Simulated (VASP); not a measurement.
# P (Imma) in VASP: notebook, part 2 of 2

VASP 6.6.1. The steps go on from the part before.

### Step 3. Single point, PBEsol+D3(BJ) (strain +0.0175 x Voigt [0, 0, 1, 0, 0, 0])

File INCAR:

```
  ALGO = Normal
  EDIFF = 1E-6
  ENCUT = 520
  GGA = PS
  ISIF = 2
  ISMEAR = 0
  IVDW = 12
  LASPH = True
  LCHARG = True
  LELF = True
  LREAL = False
  LVHAR = True
  LWAVE = False
  NBANDS = 12
  NELM = 60
  PREC = Accurate
  SIGMA = 0.15
```

File KPOINTS:

```
k-points
0
Gamma
  18 18 18
```

File POSCAR:

```
P
1.0
   -1.6915100431      2.5151650373      1.8914756582
    1.6915100431     -2.5151650373      1.8914756582
    1.6915100431      2.5151650373     -1.8914756582
P
2
Direct
    0.8033091100      0.0533091100      0.7500000000
    0.1966908900      0.9466908900      0.2500000000
```

Potentials or basis: VASP PAW PBE potentials, release 64 (P).

Launch:

```console
$ cat potpaw_PBE.64/P/POTCAR > POTCAR
$ mpirun -np 1 vasp_std > vasp.out
```

OUTCAR:

```text
EDIFF = 1E-6
   ENCUT = 520
   GGA = PS
   ISIF = 2
   ISMEAR = 0
   IVDW = 12
   LASPH = True
   LREAL = False
   NELM = 60
   PREC = Accurate
 IVDW          = 12

 ion  position               nearest neighbor table
   1  0.803  0.053  0.750-   2 2.25   2 2.25   2 2.55   2 2.55   2 2.85   2 2.85
   2  0.197  0.947  0.250-   1 2.25   1 2.25   1 2.55   1 2.55   1 2.85   1 2.85

  LATTYP: Found a body centered orthorhombic cell.
 ALAT       =     3.3830200862
 B/A-ratio  =     1.1182172201
 C/A-ratio  =     1.4869347348

  Lattice vectors:

 A1 = (   1.6915100431,  -2.5151650373,  -1.8914756582)
 A2 = (  -1.6915100431,  -2.5151650373,   1.8914756582)
 A3 = (  -1.6915100431,   2.5151650373,  -1.8914756582)

Analysis of symmetry for initial positions (statically):
=====================================================================
 Subroutine PRICEL returns:
 Original cell was already a primitive cell.

 Routine SETGRP: Setting up the symmetry group for a
 body centered orthorhombic supercell.

 Subroutine GETGRP returns: Found  8 space group operations
 (whereof  4 operations were pure point group operations)
 out of a pool of  8 trial point group operations.

The static configuration has the point symmetry C_2h.
 The point group associated with its full space group is D_2h.

Analysis of symmetry for dynamics (positions and initial velocities):
=====================================================================
 Subroutine PRICEL returns:
 Original cell was already a primitive cell.

 Routine SETGRP: Setting up the symmetry group for a
 body centered orthorhombic supercell.

 Subroutine GETGRP returns: Found  8 space group operations
 (whereof  4 operations were pure point group operations)
 out of a pool of  8 trial point group operations.

The dynamic configuration has the point symmetry C_2h.
 The point group associated with its full space group is D_2h.

 Subroutine INISYM returns: Found  8 space group operations
 (whereof  4 operations are pure point group operations),
 and found     1 'primitive' translations

----------------------------------------------------------------------------------------

                                     Primitive cell

  volume of cell :      32.1886

  direct lattice vectors                    reciprocal lattice vectors
    -1.691510043  2.515165037  1.891475658     0.000000000  0.198794112  0.264343872
     1.691510043 -2.515165037  1.891475658     0.295593870  0.000000000  0.264343872
     1.691510043  2.515165037 -1.891475658     0.295593870  0.198794112  0.000000000

  length of vectors
     3.572805838  3.572805838  3.572805838     0.330751843  0.396551912  0.356223013

  position of ions in fractional coordinates (direct lattice)
     0.803309110  0.053309110  0.750000000
     0.196690890  0.946690890  0.250000000

  ion indices of the primitive-cell ions
   primitive index   ion index
                 1           1
                 2           2

----------------------------------------------------------------------------------------

 KPOINTS: k-points

Automatic generation of k-mesh.
 Grid dimensions read from file:
 generate k-points for:   18   18   18

 Generating k-lattice:
[... 43 lines left out ...]
 [... further k-points ...]
   k-points           NKPTS =    865   k-points in BZ     NKDIM =    865   number of bands    NBANDS=     12
   number of dos      NEDOS =    301   number of ions     NIONS =      2
   total plane-waves  NPLWV =  21952
   dimension x,y,z NGX =    28 NGY =   28 NGZ =   28
   dimension x,y,z NGXF=    56 NGYF=   56 NGZF=   56
   ions per type =               2
   NGX,Y,Z   is equivalent  to a cutoff of  13.03, 13.03, 13.03 a.u.
   NGXF,Y,Z  is equivalent  to a cutoff of  26.06, 26.06, 26.06 a.u.
 SYSTEM =  unknown system
   PREC   = accura    normal or accurate (medium, high low for compatibility)
   ISTART =      0    job   : 0-new  1-cont  2-samecut
   ICHARG =      2    charge: 1-file 2-atom 10-const
   ISPIN  =      1    spin polarized calculation?
   LNONCOLLINEAR =      F non collinear calculations
   LSORBIT =      F    spin-orbit coupling
   LASPH  =      T    aspherical Exc in radial PAW
   ENCUT  =  520.0 eV  38.22 Ry    6.18 a.u.   6.64  6.64  6.64*2*pi/ulx,y,z
   NELM   =     60;   NELMIN=  2; NELMDL= -5     # of ELM steps
   EDIFF  = 0.1E-05   stopping-criterion for ELM
   LREAL  =      F    real-space projection
   EDIFFG = 0.1E-04   stopping-criterion for IOM
   NSW    =      0    number of steps for IOM
   IBRION =     -1    ionic relax: 0-MD 1-quasi-New 2-CG
   NFREE  =      0    steps in history (QN), initial steepest desc. (CG)
   ISIF   =      2    stress and relaxation
   ISYM   =      2    0-nonsym 1-usesym 2-fastsym
   POTIM  = 0.5000    time-step for ionic-motion
   TEBEG  =    0.0;   TEEND  =   0.0 temperature during run
   PSTRESS=    0.0 pullay stress
   NELECT =      10.0000    total number of electrons
   NUPDOWN=      -1.0000    fix difference up-down
   EMIN   =  10.00;   EMAX   =-10.00  energy-range for DOS
   EFERMI =   0.00;   METHOD = LEGACY
   ISMEAR =     0;   SIGMA  =   0.15  broadening in eV -4-tet -1-fermi 0-gaus
   EFERMI_NEDOS =   21; number of points for ismear=-14 and -15
   IALGO  =     38    algorithm
   IMIX   =      4    mixing-type and parameters
     AMIX     =   0.40;   BMIX     =  1.00
     AMIX_MAG =   1.60;   BMIX_MAG =  1.00
  volume/ion in A,a.u.               =      16.09       108.61
  Fermi-wavevector in a.u.,A,eV,Ry     =   1.108769  2.095269 16.726562  1.229368
  Thomas-Fermi vector in A             =   2.245300
   LORBIT       =      0    0 simple, 1 ext, 2 COOP (PROOUT), +10 PAW based schemes
   GGA     = PS    functional components
   LHFCALC =     F    Hartree Fock is set to
   AEXX    =    0.0000 exact exchange contribution
   IVDW    =    12    specifies the selected vdW correction
   LEPSILON=     F    determine dielectric tensor
   LRPA    =     F    only Hartree local field effects (RPA)
 non-spin polarized calculation
 Gauss-broadening in eV      SIGMA  =   0.15
  energy-cutoff  :      520.00
  volume of cell :       32.19
 maximum number of plane-waves:       881
   NGX = 13   NGY = 13   NGZ = 13

 number of electron      10.0000000 magnetization

 Free energy of the ion-electron system (eV)
  ---------------------------------------------------
  ext. energy  EPLUGINS =         0.00000000
  ---------------------------------------------------
  free energy    TOTEN  =       -11.54157676 eV

  energy without entropy =      -11.53901630  energy(sigma->0) =      -11.54029653

 E-fermi :   8.7348     XC(G=0): -10.8919

 val. band max:        8.7031189951   @ k =  -0.1667  -0.1111   0.0556
 cond. band min:       8.7381252961   @ k =  -0.3889   0.3889   0.0556
 fundamental gap:      0.0350063011
 Fermi energy:         8.7348000926

 k-point     1 :       0.0000    0.0000    0.0000
  band No.  band energies     occupation
      1      -7.5496      2.00000
      2       5.4772      2.00000
      3       5.5791      2.00000
      4       6.0664      2.00000
      5       6.4264      2.00000
      6      10.1145      0.00000
      7      11.1457      0.00000
      8      12.6584      0.00000
      9      13.9977      0.00000
     10      15.1824      0.00000
     11      15.6581      0.00000
     12      15.6746      0.00000
[... 331 lines left out ...]
 k-point    24 :      -0.2778    0.0556   -0.0000
  band No.  band energies     occupation
      1      -6.7125      2.00000
      2       0.9824      2.00000
      3       5.3093      2.00000
      4       6.5400      2.00000
      5       7.8554      2.00000
      6       9.9407      0.00000
      7      10.4283      0.00000
      8      11.3927      0.00000
      9      14.4745      0.00000
     10      14.9916      0.00000
     11      16.3016      0.00000
     12      19.1656      0.00000

 [... further k-points ...]

------------------------ aborting loop because EDIFF is reached ----------------------------------------

 Edisp (eV)   -0.70208

 E8    (eV) :    -0.4163

  FORCE on cell =-STRESS in cart. coord.  units (eV):
  Direction    XX          YY          ZZ          XY          YZ          ZX
  --------------------------------------------------------------------------------------
  -------------------------------------------------------------------------------------
  Total      -1.04179    -1.01479    -1.43612     0.00000     0.00000     0.00000
  in kB     -51.85456   -50.51077   -71.48255     0.00000     0.00000     0.00000
  external pressure =      -57.95 kB  Pullay stress =        0.00 kB

 VOLUME and BASIS-vectors are now :
 -----------------------------------------------------------------------------
  energy-cutoff  :      520.00
  volume of cell :       32.19
      direct lattice vectors                 reciprocal lattice vectors
    -1.691510043  2.515165037  1.891475658     0.000000000  0.198794112  0.264343872
     1.691510043 -2.515165037  1.891475658     0.295593870  0.000000000  0.264343872
     1.691510043  2.515165037 -1.891475658     0.295593870  0.198794112  0.000000000

 POSITION                                       TOTAL-FORCE (eV/Angst)
 -----------------------------------------------------------------------------------
      0.00000      3.77275      0.20167        -0.000000      0.000000     -0.153386
      1.69151     -1.25758      1.68981         0.000000     -0.000000      0.153386
 -----------------------------------------------------------------------------------
    total drift:                                0.000000     -0.000000     -0.000000

  FREE ENERGIE OF THE ION-ELECTRON SYSTEM (eV)
  ---------------------------------------------------
  free  energy   TOTEN  =       -12.2436579087 eV

  energy  without entropy=      -12.2410974448  energy(sigma->0) =      -12.24237768
```

stdout:

```text
POSCAR found type information on POSCAR P
 POSCAR found :  1 types and       2 ions
 scaLAPACK will be used
 -----------------------------------------------------------------------------
|                                                                             |
|                                                                             |
|     You enforced a specific xc type in the INCAR file but a different       |
|     I HOPE YOU KNOW WHAT YOU ARE DOING!                                     |
|                                                                             |
 -----------------------------------------------------------------------------

 LDA part: xc-table for (Slater+PW92), standard interpolation
 POSCAR, INCAR and KPOINTS ok, starting setup
 FFT: planning ... GRIDC
 FFT: planning ... GRID_SOFT
 FFT: planning ... GRID
 WAVECAR not read
 entering main loop
```

It took 1.7 min on 1 thread of Intel Xeon 6975P-C (Granite Rapids), shared host; peak memory 0.36 GiB.

Results:

* Free energy: -12.2437 eV
* Pressure: -5.8 GPa
* Largest force: 0.153 eV/Å
* Band gap on the k mesh: zero (bands 5 and 6 overlap by 0.97 eV)
* Dispersion energy per atom: -0.351 eV

Forces on the atoms (eV/Å):
```
P    0.000  0.000 -0.153
P    0.000  0.000  0.153
```

Caveat: the cell differs from its parent crystal (strain +0.0175 x Voigt [0, 0, 1, 0, 0, 0]); the cell stands under tension; the PAW data sets were made with another functional, which shifts forces and pressure a little.

### Step 4. Single point, PBEsol+D3(BJ) (strain +0.0200 x Voigt [0, 0, 1, 0, 0, 0])

File INCAR:

```
SYSTEM = P
PREC = Accurate ; ENCUT = 520
EDIFF = 1E-6 ; ISMEAR = 0
SIGMA = 0.15 ; LREAL = .False.
LASPH = .True. ; NELM = 80
ALGO = Normal ; ISIF = 2
LWAVE = .False. ; LCHARG = .False.
GGA = PS ; IVDW = 12
NBANDS = 12
```

File KPOINTS:

```
regular mesh
0
Gamma
  18 18 18
  0 0 0
```

File POSCAR:

```
P
1.0
   -1.6915100431      2.5151650373      1.8961230185
    1.6915100431     -2.5151650373      1.8961230185
    1.6915100431      2.5151650373     -1.8961230185
P
2
Direct
    0.8033091100      0.0533091100      0.7500000000
    0.1966908900      0.9466908900      0.2500000000
```

Potentials or basis: VASP PAW PBE potentials, release 64 (P).

Launch:

```console
$ cat potpaw_PBE.64/P/POTCAR > POTCAR
$ mpirun -np 1 vasp_std > vasp.out
```

OUTCAR:

```text
SYSTEM = P
   PREC = Accurate
   ENCUT = 520
   EDIFF = 1E-6
   ISMEAR = 0
   LREAL = .False.
   LASPH = .True.
   NELM = 80
   ISIF = 2
   GGA = PS
   IVDW = 12
 IVDW          = 12

 ion  position               nearest neighbor table
   1  0.803  0.053  0.750-   2 2.26   2 2.26   2 2.55   2 2.55   2 2.86   2 2.86
   2  0.197  0.947  0.250-   1 2.26   1 2.26   1 2.55   1 2.55   1 2.86   1 2.86

  LATTYP: Found a body centered orthorhombic cell.
 ALAT       =     3.3830200862
[... 555 lines left out ...]

 Edisp (eV)   -0.70033

 E8    (eV) :    -0.4153

  FORCE on cell =-STRESS in cart. coord.  units (eV):
  Direction    XX          YY          ZZ          XY          YZ          ZX
  --------------------------------------------------------------------------------------
  -------------------------------------------------------------------------------------
  Total      -1.08819    -1.01282    -1.51217     0.00000     0.00000     0.00000
  in kB     -54.03140   -50.28951   -75.08322     0.00000     0.00000     0.00000
  external pressure =      -59.80 kB  Pullay stress =        0.00 kB

 VOLUME and BASIS-vectors are now :
 -----------------------------------------------------------------------------
  energy-cutoff  :      520.00
  volume of cell :       32.27
      direct lattice vectors                 reciprocal lattice vectors
    -1.691510043  2.515165037  1.896123018     0.000000000  0.198794112  0.263695971
     1.691510043 -2.515165037  1.896123018     0.295593870  0.000000000  0.263695971
     1.691510043  2.515165037 -1.896123018     0.295593870  0.198794112  0.000000000

 POSITION                                       TOTAL-FORCE (eV/Angst)
 -----------------------------------------------------------------------------------
      0.00000      3.77275      0.20216         0.000000      0.000000     -0.122257
      1.69151     -1.25758      1.69396        -0.000000     -0.000000      0.122257
 -----------------------------------------------------------------------------------
    total drift:                                0.000000     -0.000000     -0.000000

  FREE ENERGIE OF THE ION-ELECTRON SYSTEM (eV)
  ---------------------------------------------------
  free  energy   TOTEN  =       -12.2400539842 eV

  energy  without entropy=      -12.2374774120  energy(sigma->0) =      -12.23876570
```

OSZICAR:

```text
N       E                     dE             d eps       ncg     rms          rms(c)
DAV:   1     0.172319972196E+02    0.17232E+02   -0.44026E+03 20792   0.714E+02
DAV:   2    -0.105623737243E+02   -0.27794E+02   -0.26540E+02 27436   0.110E+02
DAV:   3    -0.115817016837E+02   -0.10193E+01   -0.10130E+01 26904   0.196E+01
DAV:   4    -0.115882283487E+02   -0.65267E-02   -0.65242E-02 24716   0.190E+00
DAV:   5    -0.115882793202E+02   -0.50972E-04   -0.50969E-04 27316   0.161E-01    0.665E+00
DAV:   6    -0.115559972688E+02    0.32282E-01   -0.10132E-02 24612   0.577E-01    0.393E+00
DAV:   7    -0.115397159492E+02    0.16281E-01   -0.18709E-02 24772   0.832E-01    0.922E-02
DAV:   8    -0.115397027886E+02    0.13161E-04   -0.21742E-03 24008   0.308E-01    0.778E-02
DAV:   9    -0.115397146746E+02   -0.11886E-04   -0.72905E-05 26536   0.593E-02    0.499E-02
DAV:  10    -0.115397218704E+02   -0.71959E-05   -0.69474E-06 24800   0.173E-02    0.940E-03
DAV:  11    -0.115397219236E+02   -0.53123E-07   -0.83657E-07 16320   0.588E-03
   1 F= -.12240054E+02 E0= -.12238766E+02  d E =-.257657E-02
```

stdout:

```text
POSCAR found type information on POSCAR P
 POSCAR found :  1 types and       2 ions
 scaLAPACK will be used
 -----------------------------------------------------------------------------
|                                                                             |
|                                                                             |
|     You enforced a specific xc type in the INCAR file but a different       |
|     I HOPE YOU KNOW WHAT YOU ARE DOING!                                     |
|                                                                             |
 -----------------------------------------------------------------------------

 LDA part: xc-table for (Slater+PW92), standard interpolation
 POSCAR, INCAR and KPOINTS ok, starting setup
 FFT: planning ... GRIDC
 FFT: planning ... GRID_SOFT
 FFT: planning ... GRID
 WAVECAR not read
 entering main loop
```

Run time: 99 s. Hardware: 1 thread of Intel Xeon 6975P-C (Granite Rapids), shared host; peak memory 0.36 GiB.

What came out:

```
Free energy                : -12.2401 eV
Pressure                   : -6.0 GPa
Largest force              : 0.122 eV/Å
Band gap on the k mesh     : zero (bands 5 and 6 overlap by 0.96 eV)
Dispersion energy per atom : -0.350 eV
```

Forces on the atoms (eV/Å):
```
P    0.000  0.000 -0.122
P    0.000  0.000  0.122
```

Caveat: the cell differs from its parent crystal (strain +0.0200 x Voigt [0, 0, 1, 0, 0, 0]); the cell stands under tension; the PAW data sets were made with another functional, which shifts forces and pressure a little.

### Step 5. Summary

```tsv
cell	gap on the mesh (eV)	pressure (GPa)	largest force (eV/Å)
a = 3.570 Å, angles 123.4, 90.4, 116.2°, 2 atoms	none	-5.6	0.18
a = 3.573 Å, angles 123.5, 90.5, 116.1°, 2 atoms	none	-5.8	0.15
a = 3.575 Å, angles 123.5, 90.6, 115.9°, 2 atoms	none	-6.0	0.12
```

Alike in all rows: task single point; level PBEsol+D3(BJ); potentials or basis VASP PAW PBE potentials, release 64 (P); no spin polarisation; k mesh 18 × 18 × 18; cutoff (eV) 520; smearing gaussian 0.15 eV.

Caveats: the cell stands under tension; the PAW data sets were made with another functional, which shifts forces and pressure a little.

Total energies depend on the potentials used, so only differences within one code and one set of settings carry meaning.

The gap in the log of VASP goes by the Fermi energy; the results here count the filled bands.